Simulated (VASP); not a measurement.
# Cr (Im-3m) in VASP: single point with PBEsol

Aim: the single point of Cr with PBEsol.

Program: VASP 6.6.1. These are calculated values, not measurements. Logs are shortened: lines on timing, memory, paths and dates and some standing lists are left out, and cuts for length are marked.

## (1) The cell of the first run

Symmetry: Im-3m, No. 229, cubic system. The conventional cell has a = 2.814 Å, b = 2.814 Å, c = 2.814 Å, α = 90.00°, β = 90.00°, γ = 90.00°. Cr (site symmetry m-3m) has 14 Cr at 2.44 to 2.81 Å within 3.2 Å.

## (2) Single point, PBEsol

INCAR reads:

```
  PREC = Accurate
  ENCUT = 520
  EDIFF = 1E-7
  ISMEAR = 0
  SIGMA = 0.1
  LREAL = False
  LASPH = True
  NELM = 60
  ALGO = Fast
  ISIF = 2
  LWAVE = False
  LCHARG = False
  GGA = PS
  ISYM = 0
  NBANDS = 12
```

KPOINTS reads:

```
Automatic mesh
0
Gamma
  15 15 17
```

POSCAR reads:

```
Cr
1.0
    2.4371427746      0.0000000000      0.0000000000
   -0.8123809249      2.2977602435      0.0000000000
    0.8123809249      1.1488801218      1.9899187427
Cr
1
Direct
    0.0000000000      0.0000000000      0.0000000000
```

Potentials or basis: VASP PAW PBE potentials, release 64 (Cr_pv).

Launch:

```
$ cat potpaw_PBE.64/Cr_pv/POTCAR > POTCAR
$ mpirun -np 1 vasp_std > vasp.out
```

OUTCAR:

```text
PREC = Accurate
   ENCUT = 520
   EDIFF = 1E-7
   ISMEAR = 0
   LREAL = False
   LASPH = True
   NELM = 60
   ISIF = 2
   GGA = PS
   ISYM = 0

 ion  position               nearest neighbor table
   1  0.000  0.000  0.000-

IMPORTANT INFORMATION: All symmetrisations will be switched off!
NOSYMM: (Re-)initialisation of all symmetry stuff for point group C_1.

----------------------------------------------------------------------------------------

                                     Primitive cell

  volume of cell :      11.1435

  direct lattice vectors                    reciprocal lattice vectors
     2.437142775  0.000000000  0.000000000     0.410316544  0.145068805 -0.251266541
    -0.812380925  2.297760243  0.000000000     0.000000000  0.435206416 -0.251266541
     0.812380925  1.148880122  1.989918743     0.000000000  0.000000000  0.502533083

  length of vectors
     2.437142775  2.437142775  2.437142775     0.502533083  0.502533083  0.502533083

  position of ions in fractional coordinates (direct lattice)
     0.000000000  0.000000000  0.000000000

  ion indices of the primitive-cell ions
   primitive index   ion index
                 1           1

----------------------------------------------------------------------------------------

 KPOINTS: Automatic mesh

Automatic generation of k-mesh.
 Grid dimensions read from file:
 generate k-points for:   15   15   17

 Generating k-lattice:

  Cartesian coordinates                     Fractional coordinates (reciprocal lattice)
     0.027354436  0.009671254 -0.016751103     0.066666667  0.000000000 -0.000000000
     0.000000000  0.029013761 -0.016751103     0.000000000  0.066666667  0.000000000
     0.000000000  0.000000000  0.029560770     0.000000000  0.000000000  0.058823529

  Length of vectors
     0.033502206  0.033502206  0.029560770

  Shift w.r.t. Gamma in fractional coordinates (k-lattice)
     0.000000000  0.000000000  0.000000000

 -----------------------------------------------------------------------------
|                                                                             |
|           W    W    AA    RRRRR   N    N  II  N    N   GGGG   !!!           |
|           W    W   A  A   R    R  NN   N  II  NN   N  G    G  !!!           |
|           W    W  A    A  R    R  N N  N  II  N N  N  G       !!!           |
|           W WW W  AAAAAA  RRRRR   N  N N  II  N  N N  G  GGG   !            |
|           WW  WW  A    A  R   R   N   NN  II  N   NN  G    G                |
|           W    W  A    A  R    R  N    N  II  N    N   GGGG   !!!           |
|                                                                             |
|     Your reciprocal lattice and k-lattice belong to different lattice       |
|     classes:                                                                |
|                                                                             |
|        The reciprocal lattice is face-centered cubic,                       |
|        whereas your k-lattice is base-centered monoclinic.                  |
|                                                                             |
|     Results are often still useful ...                                      |
|                                                                             |
 -----------------------------------------------------------------------------

 WARNING: IBZKPT: internal override: KBLOWUP is changed to .FALSE.
      ... skipping the blow-up phase ...

 Subroutine IBZKPT returns following result:
 ===========================================

 Found   1913 irreducible k-points:

 Following reciprocal coordinates:
            Coordinates               Weight
  0.000000  0.000000  0.000000      1.000000
  0.066667 -0.000000  0.000000      2.000000
  0.133333 -0.000000  0.000000      2.000000
  0.200000  0.000000 -0.000000      2.000000
  0.266667 -0.000000  0.000000      2.000000
  0.333333 -0.000000  0.000000      2.000000
[... 16 lines left out ...]
 -0.066667  0.066667 -0.000000      2.000000
  0.000000  0.133333 -0.000000      2.000000
 [... further k-points ...]
   k-points           NKPTS =   1913   k-points in BZ     NKDIM =   1913   number of bands    NBANDS=     12
   number of dos      NEDOS =    301   number of ions     NIONS =      1
   total plane-waves  NPLWV =   5832
   dimension x,y,z NGX =    18 NGY =   18 NGZ =   18
   dimension x,y,z NGXF=    36 NGYF=   36 NGZF=   36
   ions per type =               1
   NGX,Y,Z   is equivalent  to a cutoff of  12.28, 12.28, 12.28 a.u.
   NGXF,Y,Z  is equivalent  to a cutoff of  24.56, 24.56, 24.56 a.u.
 SYSTEM =  unknown system
   PREC   = accura    normal or accurate (medium, high low for compatibility)
   ISTART =      0    job   : 0-new  1-cont  2-samecut
   ICHARG =      2    charge: 1-file 2-atom 10-const
   ISPIN  =      1    spin polarized calculation?
   LNONCOLLINEAR =      F non collinear calculations
   LSORBIT =      F    spin-orbit coupling
   LASPH  =      T    aspherical Exc in radial PAW
   ENCUT  =  520.0 eV  38.22 Ry    6.18 a.u.   4.53  4.53  4.53*2*pi/ulx,y,z
   NELM   =     60;   NELMIN=  2; NELMDL= -5     # of ELM steps
   EDIFF  = 0.1E-06   stopping-criterion for ELM
   LREAL  =      F    real-space projection
   EDIFFG = 0.1E-05   stopping-criterion for IOM
   NSW    =      0    number of steps for IOM
   IBRION =     -1    ionic relax: 0-MD 1-quasi-New 2-CG
   NFREE  =      0    steps in history (QN), initial steepest desc. (CG)
   ISIF   =      2    stress and relaxation
   ISYM   =      0    0-nonsym 1-usesym 2-fastsym
   POTIM  = 0.5000    time-step for ionic-motion
   TEBEG  =    0.0;   TEEND  =   0.0 temperature during run
   PSTRESS=    0.0 pullay stress
   NELECT =      12.0000    total number of electrons
   NUPDOWN=      -1.0000    fix difference up-down
   EMIN   =  10.00;   EMAX   =-10.00  energy-range for DOS
   EFERMI =   0.00;   METHOD = LEGACY
   ISMEAR =     0;   SIGMA  =   0.10  broadening in eV -4-tet -1-fermi 0-gaus
   EFERMI_NEDOS =   21; number of points for ismear=-14 and -15
   IALGO  =     68    algorithm
   IMIX   =      4    mixing-type and parameters
     AMIX     =   0.40;   BMIX     =  1.00
     AMIX_MAG =   1.60;   BMIX_MAG =  1.00
  volume/ion in A,a.u.               =      11.14        75.20
  Fermi-wavevector in a.u.,A,eV,Ry     =   1.678011  3.170982 38.310227  2.815722
  Thomas-Fermi vector in A             =   2.762176
   LORBIT       =      0    0 simple, 1 ext, 2 COOP (PROOUT), +10 PAW based schemes
   GGA     = PS    functional components
   LHFCALC =     F    Hartree Fock is set to
   AEXX    =    0.0000 exact exchange contribution
   IVDW    =     0    specifies the selected vdW correction
   LEPSILON=     F    determine dielectric tensor
   LRPA    =     F    only Hartree local field effects (RPA)
 non-spin polarized calculation
 RMM-DIIS sequential band-by-band and
 Gauss-broadening in eV      SIGMA  =   0.10
  energy-cutoff  :      520.00
  volume of cell :       11.14
 maximum number of plane-waves:       321
 NGX is ok and might be reduce to    18
   NGX =  9   NGY =  9   NGZ =  9

 number of electron      12.0000013 magnetization

 Free energy of the ion-electron system (eV)
  ---------------------------------------------------
  ext. energy  EPLUGINS =         0.00000000
  ---------------------------------------------------
  free energy    TOTEN  =       -10.24218494 eV

  energy without entropy =      -10.23823898  energy(sigma->0) =      -10.24021196

 E-fermi :  11.3697     XC(G=0): -14.0444

 val. band max:       11.3693088383   @ k =   0.2000  -0.0667   0.0588
 cond. band min:      11.3705142741   @ k =  -0.0667   0.2000   0.1176
 fundamental gap:      0.0012054357
 Fermi energy:        11.3696933405

 k-point     1 :       0.0000    0.0000    0.0000
  band No.  band energies     occupation
      1     -31.1752      2.00000
      2     -31.1715      2.00000
      3     -31.1690      2.00000
      4       3.3321      2.00000
      5      10.3952      2.00000
      6      10.3979      2.00000
      7      10.4006      2.00000
      8      12.5219      0.00000
      9      12.5224      0.00000
     10      18.4732      0.00000
     11      33.9088      0.00000
     12      33.9100      0.00000

 k-point     2 :       0.0667   -0.0000    0.0000
  band No.  band energies     occupation
      1     -31.2186      2.00000
      2     -31.1867      2.00000
      3     -31.1722      2.00000
      4       3.5341      2.00000
      5      10.3172      2.00000
      6      10.3840      2.00000
      7      10.5379      2.00000
      8      12.4325      0.00000
      9      12.5279      0.00000
     10      18.4731      0.00000
     11      33.4880      0.00000
     12      33.8620      0.00000

 k-point     3 :       0.1333   -0.0000    0.0000
  band No.  band energies     occupation
      1     -31.3508      2.00000
      2     -31.2267      2.00000
      3     -31.1735      2.00000
      4       4.1133      2.00000
      5      10.0961      2.00000
      6      10.3109      2.00000
      7      10.9435      2.00000
      8      12.2495      0.00000
      9      12.5484      0.00000
     10      18.4731      0.00000
     11      32.2707      0.00000
     12      33.5135      0.00000
[... 286 lines left out ...]
 k-point    23 :      -0.0667    0.0667   -0.0000
  band No.  band energies     occupation
      1     -31.2162      2.00000
      2     -31.1860      2.00000
      3     -31.1753      2.00000
      4       3.5341      2.00000
      5      10.3152      2.00000
      6      10.3840      2.00000
      7      10.5401      2.00000
      8      12.4326      0.00000
      9      12.5276      0.00000
     10      18.4731      0.00000
     11      33.4892      0.00000
     12      33.8601      0.00000

 k-point    24 :       0.0000    0.1333   -0.0000
  band No.  band energies     occupation
      1     -31.3508      2.00000
      2     -31.2267      2.00000
      3     -31.1735      2.00000
      4       4.1133      2.00000
      5      10.0961      2.00000
      6      10.3109      2.00000
      7      10.9435      2.00000
      8      12.2495      0.00000
      9      12.5484      0.00000
     10      18.4731      0.00000
     11      32.2707      0.00000
     12      33.5136      0.00000

 [... further k-points ...]

------------------------ aborting loop because EDIFF is reached ----------------------------------------

  FORCE on cell =-STRESS in cart. coord.  units (eV):
  Direction    XX          YY          ZZ          XY          YZ          ZX
  --------------------------------------------------------------------------------------
  -------------------------------------------------------------------------------------
  Total       -0.0337910     -0.0443877     -0.0706689     -0.0149862     -0.0015087     -0.0010667
  in kB       -4.8583645     -6.3819315    -10.1605615     -2.1546715     -0.2169210     -0.1533639
  external PRESSURE =      -7.1336192 kB  Pullay stress =       0.0000000 kB

 VOLUME and BASIS-vectors are now :
 -----------------------------------------------------------------------------
  energy-cutoff  :      520.00
  volume of cell :       11.14
      direct lattice vectors                 reciprocal lattice vectors
     2.437142775  0.000000000  0.000000000     0.410316544  0.145068805 -0.251266541
    -0.812380925  2.297760243  0.000000000     0.000000000  0.435206416 -0.251266541
     0.812380925  1.148880122  1.989918743     0.000000000  0.000000000  0.502533083

 POSITION                                       TOTAL-FORCE (eV/Angst)
 -----------------------------------------------------------------------------------
      0.00000      0.00000      0.00000         0.000000      0.000000      0.000000
 -----------------------------------------------------------------------------------
    total drift:                                0.000000      0.000000      0.000000

  FREE ENERGIE OF THE ION-ELECTRON SYSTEM (eV)
  ---------------------------------------------------
  free  energy   TOTEN  =       -10.2421849355 eV

  energy  without entropy=      -10.2382389823  energy(sigma->0) =      -10.24021196
```

Wall time 97 s (1 thread of Intel Xeon 6975P-C (Granite Rapids), shared host); peak memory 0.35 GiB.

Results:

```
Free energy            : -10.2422 eV
Pressure               : -0.7 GPa
Band gap on the k mesh : zero (bands 6 and 7 overlap by 3.43 eV)
```

Levels at points of the mesh, in eV from the Fermi level:
| k point | band 4 | band 5 | band 6 | band 7 | band 8 | band 9 |
| --- | --- | --- | --- | --- | --- | --- |
| (0.00, 0.00, 0.00) | -8.04 | -0.97 | -0.97 | -0.97 | 1.15 | 1.15 |

Caveat: the PAW data sets were made with another functional, which shifts forces and pressure a little; the run has no spin polarisation. Spin polarisation is off, so any magnetic state and its effect on volume and gap are missing.
